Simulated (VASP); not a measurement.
# YCr (P2_13) in VASP: single point with r2SCAN

Aim: the single point of YCr with r2SCAN.

Program: VASP 6.6.1. These are calculated values, not measurements. Logs are shortened: lines on timing, memory, paths and dates and some standing lists are left out, and cuts for length are marked.

## (1) The cell of the first run

It takes space group P2_13 (No. 198, cubic). Conventional cell: a = 4.999 Å, b = 4.999 Å, c = 4.999 Å, α = 90.00°, β = 90.00°, γ = 90.00°. Within 3.3 Å of Cr (site symmetry 3) lie 7 Y at 2.53 to 2.78 Å and 6 Cr at 3.07 Å. Y (site symmetry 3) has 7 Cr at 2.53 to 2.78 Å and 6 Y at 3.09 Å within 3.3 Å.

## (2) Single point, r2SCAN

File POSCAR:

```
YCr
1.0
    4.9988737200      0.0000000000      0.0000000000
    0.0000000000      4.9988737200      0.0000000000
    0.0000000000      0.0000000000      4.9988737200
Cr Y
4 4
Direct
    0.1380000000      0.1380000000      0.1380000000
    0.3620000000      0.8620000000      0.6380000000
    0.6380000000      0.3620000000      0.8620000000
    0.8620000000      0.6380000000      0.3620000000
    0.8460000000      0.8460000000      0.8460000000
    0.6540000000      0.1540000000      0.3460000000
    0.3460000000      0.6540000000      0.1540000000
    0.1540000000      0.3460000000      0.6540000000
```

File INCAR.step1:

```
SYSTEM = YCr
PREC = Accurate
ENCUT = 520
ISMEAR = -5
SIGMA = 0.1352
LREAL = .False.
LASPH = .True.
NELM = 100
LMAXMIX = 4
GGA = PE
ALGO = Normal
EDIFF = 1E-4
LWAVE = .True.
LCHARG = .False.
```

File INCAR.step2:

```
SYSTEM = YCr
PREC = Accurate
ENCUT = 520
EDIFF = 1E-6
ISMEAR = -1
SIGMA = 0.1352
LREAL = .False.
LASPH = .True.
NELM = 100
ALGO = Normal
ISIF = 2
LWAVE = .False.
LCHARG = .False.
LMAXMIX = 4
METAGGA = R2SCAN
LMIXTAU = .True.
LORBIT = 10
ISTART = 1
```

File KPOINTS:

```
regular mesh
0
Gamma
  7 7 7
  0 0 0
```

Potentials or basis: VASP PAW PBE potentials, release 64 (Cr_pv, Y_sv).

Run with:

```console
> cat potpaw_PBE.64/Cr_pv/POTCAR potpaw_PBE.64/Y_sv/POTCAR > POTCAR
> cp INCAR.step1 INCAR
> mpirun -np 1 vasp_std > vasp.out
> cp INCAR.step2 INCAR
> mpirun -np 1 vasp_std > vasp.out
```

OUTCAR:

```text
SYSTEM = YCr
   PREC = Accurate
   ENCUT = 520
   EDIFF = 1E-6
   ISMEAR = -1
   LREAL = .False.
   LASPH = .True.
   NELM = 100
   ISIF = 2
   METAGGA = R2SCAN
   LORBIT = 10
   ISTART = 1

 ion  position               nearest neighbor table
   1  0.138  0.138  0.138-   5 2.53   6 2.63   7 2.63   8 2.63   7 2.78   8 2.78   6 2.78   3 3.07
                             4 3.07   2 3.07   2 3.07   4 3.07   3 3.07
   2  0.362  0.862  0.638-   6 2.53   5 2.63   7 2.63   8 2.63   7 2.78   8 2.78   5 2.78   1 3.07
                             1 3.07   3 3.07   3 3.07   4 3.07   4 3.07
   3  0.638  0.362  0.862-   7 2.53   6 2.63   5 2.63   8 2.63   8 2.78   6 2.78   5 2.78   1 3.07
                             4 3.07   2 3.07   2 3.07   4 3.07   1 3.07
   4  0.862  0.638  0.362-   8 2.53   6 2.63   7 2.63   5 2.63   6 2.78   5 2.78   7 2.78   1 3.07
                             3 3.07   2 3.07   1 3.07   2 3.07   3 3.07
   5  0.846  0.846  0.846-   1 2.53   2 2.63   3 2.63   4 2.63   3 2.78   4 2.78   2 2.78   6 3.09
                             7 3.09   8 3.09   6 3.09   8 3.09   7 3.09
   6  0.654  0.154  0.346-   2 2.53   1 2.63   3 2.63   4 2.63   3 2.78   4 2.78   1 2.78   8 3.09
                             5 3.09   5 3.09   7 3.09   7 3.09   8 3.09
   7  0.346  0.654  0.154-   3 2.53   2 2.63   1 2.63   4 2.63   4 2.78   2 2.78   1 2.78   8 3.09
                             5 3.09   8 3.09   6 3.09   6 3.09   5 3.09
   8  0.154  0.346  0.654-   4 2.53   2 2.63   3 2.63   1 2.63   2 2.78   1 2.78   3 2.78   7 3.09
                             5 3.09   7 3.09   5 3.09   6 3.09   6 3.09

  LATTYP: Found a simple cubic cell.
 ALAT       =     4.9988737200

  Lattice vectors:

 A1 = (   4.9988737200,   0.0000000000,   0.0000000000)
 A2 = (   0.0000000000,   4.9988737200,   0.0000000000)
 A3 = (   0.0000000000,   0.0000000000,   4.9988737200)

Analysis of symmetry for initial positions (statically):
=====================================================================
 Subroutine PRICEL returns:
 Original cell was already a primitive cell.

 Routine SETGRP: Setting up the symmetry group for a
 simple cubic supercell.

 Subroutine GETGRP returns: Found 12 space group operations
 (whereof  3 operations were pure point group operations)
 out of a pool of 48 trial point group operations.

The static configuration has the point symmetry C_3 .
 The point group associated with its full space group is T   .

Analysis of symmetry for dynamics (positions and initial velocities):
=====================================================================
 Subroutine PRICEL returns:
 Original cell was already a primitive cell.

 Routine SETGRP: Setting up the symmetry group for a
 simple cubic supercell.

 Subroutine GETGRP returns: Found 12 space group operations
 (whereof  3 operations were pure point group operations)
 out of a pool of 48 trial point group operations.

The dynamic configuration has the point symmetry C_3 .
 The point group associated with its full space group is T   .

 Subroutine INISYM returns: Found 12 space group operations
 (whereof  3 operations are pure point group operations),
 and found     1 'primitive' translations

----------------------------------------------------------------------------------------

                                     Primitive cell

  volume of cell :     124.9155

  direct lattice vectors                    reciprocal lattice vectors
     4.998873720  0.000000000  0.000000000     0.200045061  0.000000000  0.000000000
     0.000000000  4.998873720  0.000000000     0.000000000  0.200045061  0.000000000
     0.000000000  0.000000000  4.998873720     0.000000000  0.000000000  0.200045061

  length of vectors
     4.998873720  4.998873720  4.998873720     0.200045061  0.200045061  0.200045061

  position of ions in fractional coordinates (direct lattice)
     0.138000000  0.138000000  0.138000000
     0.362000000  0.862000000  0.638000000
     0.638000000  0.362000000  0.862000000
     0.862000000  0.638000000  0.362000000
     0.846000000  0.846000000  0.846000000
     0.654000000  0.154000000  0.346000000
     0.346000000  0.654000000  0.154000000
     0.154000000  0.346000000  0.654000000

  ion indices of the primitive-cell ions
   primitive index   ion index
                 1           1
                 2           2
                 3           3
                 4           4
                 5           5
                 6           6
                 7           7
                 8           8
[... 23 lines left out ...]
 ===========================================

 Found     24 irreducible k-points:

 Following reciprocal coordinates:
            Coordinates               Weight
  0.000000  0.000000  0.000000      1.000000
  0.142857  0.000000  0.000000      6.000000
  0.285714  0.000000  0.000000      6.000000
  0.428571  0.000000  0.000000      6.000000
  0.142857  0.142857  0.000000     12.000000
  0.285714  0.142857  0.000000     12.000000
[... 16 lines left out ...]
  0.428571  0.428571  0.285714     24.000000
  0.428571  0.428571  0.428571      8.000000
   k-points           NKPTS =     24   k-points in BZ     NKDIM =     24   number of bands    NBANDS=     55
   number of dos      NEDOS =    301   number of ions     NIONS =      8
   total plane-waves  NPLWV =  64000
   dimension x,y,z NGX =    40 NGY =   40 NGZ =   40
   dimension x,y,z NGXF=    80 NGYF=   80 NGZF=   80
   ions per type =               4   4
   NGX,Y,Z   is equivalent  to a cutoff of  13.30, 13.30, 13.30 a.u.
   NGXF,Y,Z  is equivalent  to a cutoff of  26.61, 26.61, 26.61 a.u.
 SYSTEM =  YCr
   PREC   = accura    normal or accurate (medium, high low for compatibility)
   ISTART =      1    job   : 0-new  1-cont  2-samecut
   ICHARG =      0    charge: 1-file 2-atom 10-const
   ISPIN  =      1    spin polarized calculation?
   LNONCOLLINEAR =      F non collinear calculations
   LSORBIT =      F    spin-orbit coupling
   LASPH  =      T    aspherical Exc in radial PAW
   ENCUT  =  520.0 eV  38.22 Ry    6.18 a.u.   9.29  9.29  9.29*2*pi/ulx,y,z
   NELM   =    100;   NELMIN=  2; NELMDL=  0     # of ELM steps
   EDIFF  = 0.1E-05   stopping-criterion for ELM
   LREAL  =      F    real-space projection
   EDIFFG = 0.1E-04   stopping-criterion for IOM
   NSW    =      0    number of steps for IOM
   IBRION =     -1    ionic relax: 0-MD 1-quasi-New 2-CG
   NFREE  =      0    steps in history (QN), initial steepest desc. (CG)
   ISIF   =      2    stress and relaxation
   ISYM   =      2    0-nonsym 1-usesym 2-fastsym
   POTIM  = 0.5000    time-step for ionic-motion
   TEBEG  =    0.0;   TEEND  =   0.0 temperature during run
   PSTRESS=    0.0 pullay stress
   NELECT =      92.0000    total number of electrons
   NUPDOWN=      -1.0000    fix difference up-down
   EMIN   =  10.00;   EMAX   =-10.00  energy-range for DOS
   EFERMI =   0.00;   METHOD = LEGACY
   ISMEAR =    -1;   SIGMA  =   0.14  broadening in eV -4-tet -1-fermi 0-gaus
   EFERMI_NEDOS =   21; number of points for ismear=-14 and -15
   IALGO  =     38    algorithm
   IMIX   =      4    mixing-type and parameters
     AMIX     =   0.40;   BMIX     =  1.00
     AMIX_MAG =   1.60;   BMIX_MAG =  1.00
  volume/ion in A,a.u.               =      15.61       105.37
  Fermi-wavevector in a.u.,A,eV,Ry     =   1.478423  2.793814 29.738710  2.185734
  Thomas-Fermi vector in A             =   2.592706
   LORBIT       =     10    0 simple, 1 ext, 2 COOP (PROOUT), +10 PAW based schemes
   METAGGA = R2SCAN    functional components
   LHFCALC =     F    Hartree Fock is set to
   AEXX    =    0.0000 exact exchange contribution
   IVDW    =     0    specifies the selected vdW correction
   LEPSILON=     F    determine dielectric tensor
   LRPA    =     F    only Hartree local field effects (RPA)
 non-spin polarized calculation
  energy-cutoff  :      520.00
  volume of cell :      124.92
 maximum number of plane-waves:      3407
 NGX is ok and might be reduce to    40
   NGX = 19   NGY = 19   NGZ = 19

 number of electron      91.9999997 magnetization

 Free energy of the ion-electron system (eV)
  ---------------------------------------------------
  ext. energy  EPLUGINS =         0.00000000
  ---------------------------------------------------
  free energy    TOTEN  =      -128.33376368 eV

  energy without entropy =     -127.46380821  energy(sigma->0) =     -127.89878595

 E-fermi :   7.5724     XC(G=0): -13.3503

 val. band max:        7.5682521549   @ k =   0.4286   0.0000   0.0000
 cond. band min:       7.5849775883   @ k =   0.4286   0.1429   0.1429
 fundamental gap:      0.0167254334
 Fermi energy:         7.5724489085

 k-point     1 :       0.0000    0.0000    0.0000
  band No.  band energies     occupation
      1     -36.5964      2.00000
      2     -36.5964      2.00000
      3     -36.5964      2.00000
      4     -36.5580      2.00000
      5     -36.5580      2.00000
      6     -36.5580      2.00000
[... 1381 lines left out ...]
     54       9.6234      0.00000
     55       9.7224      0.00000

------------------------ aborting loop because EDIFF is reached ----------------------------------------

  FORCE on cell =-STRESS in cart. coord.  units (eV):
  Direction    XX          YY          ZZ          XY          YZ          ZX
  --------------------------------------------------------------------------------------
  -------------------------------------------------------------------------------------
  Total       24.7598366     24.7598366     24.7598366      0.0000000      0.0000000      0.0000000
  in kB      317.5717475    317.5717475    317.5717475      0.0000000      0.0000000      0.0000000
  external PRESSURE =     317.5717475 kB  Pullay stress =       0.0000000 kB

 VOLUME and BASIS-vectors are now :
 -----------------------------------------------------------------------------
  energy-cutoff  :      520.00
  volume of cell :      124.92
      direct lattice vectors                 reciprocal lattice vectors
     4.998873720  0.000000000  0.000000000     0.200045061  0.000000000  0.000000000
     0.000000000  4.998873720  0.000000000     0.000000000  0.200045061  0.000000000
     0.000000000  0.000000000  4.998873720     0.000000000  0.000000000  0.200045061

 POSITION                                       TOTAL-FORCE (eV/Angst)
 -----------------------------------------------------------------------------------
      0.68984      0.68984      0.68984         0.582071      0.582071      0.582071
      1.80959      4.30903      3.18928        -0.582071     -0.582071      0.582071
      3.18928      1.80959      4.30903         0.582071     -0.582071     -0.582071
      4.30903      3.18928      1.80959        -0.582071      0.582071     -0.582071
      4.22905      4.22905      4.22905        -0.193994     -0.193994     -0.193994
      3.26926      0.76983      1.72961         0.193994      0.193994     -0.193994
      1.72961      3.26926      0.76983        -0.193994      0.193994      0.193994
      0.76983      1.72961      3.26926         0.193994     -0.193994      0.193994
 -----------------------------------------------------------------------------------
    total drift:                                0.000000      0.000000      0.000000

  FREE ENERGIE OF THE ION-ELECTRON SYSTEM (eV)
  ---------------------------------------------------
  free  energy   TOTEN  =      -128.3337636807 eV

  energy  without entropy=     -127.4638082126  energy(sigma->0) =     -127.89878595

 total charge

# of ion       s       p       d       f       tot
--------------------------------------------------
    1        0.631   6.223   4.373   0.000  11.228
    2        0.631   6.223   4.373   0.000  11.228
    3        0.631   6.223   4.373   0.000  11.228
    4        0.631   6.223   4.373   0.000  11.228
    5        2.374   6.501   1.717   0.090  10.682
    6        2.374   6.501   1.717   0.090  10.682
    7        2.374   6.501   1.717   0.090  10.682
    8        2.374   6.501   1.717   0.090  10.682
--------------------------------------------------
tot         12.020  50.897  24.360   0.361  87.638
```

Wall time 9.4 min (1 thread of Intel Xeon Platinum 8488C (Sapphire Rapids), shared host); peak memory 0.35 GiB.

Results:

| Item | Value |
| --- | --- |
| Free energy | -128.3338 eV |
| Pressure | 31.8 GPa |
| Largest force | 1.008 eV/Å |
| Band gap on the k mesh | zero (bands 46 and 47 overlap by 0.16 eV) |
| Valence electrons inside the program's atomic spheres | Cr 11.23; Y 10.68 |

Forces on the atoms (eV/Å):
```
Cr   0.582  0.582  0.582
Cr  -0.582 -0.582  0.582
Cr   0.582 -0.582 -0.582
Cr  -0.582  0.582 -0.582
Y   -0.194 -0.194 -0.194
Y    0.194  0.194 -0.194
Y   -0.194  0.194  0.194
Y    0.194 -0.194  0.194
```

Levels at points of the mesh, in eV from the Fermi level:
```
           k point  band 43  band 44  band 45  band 46  band 47  band 48  band 49  band 50
(0.00, 0.00, 0.00)    -0.63    -0.36    -0.03    -0.03    -0.03     0.46     0.46     0.58
```

Caveat: the cell stands under pressure; the PAW data sets were made with another functional, which shifts forces and pressure a little; the run has no spin polarisation. Spin polarisation is off, so any magnetic state and its effect on volume and gap are missing.
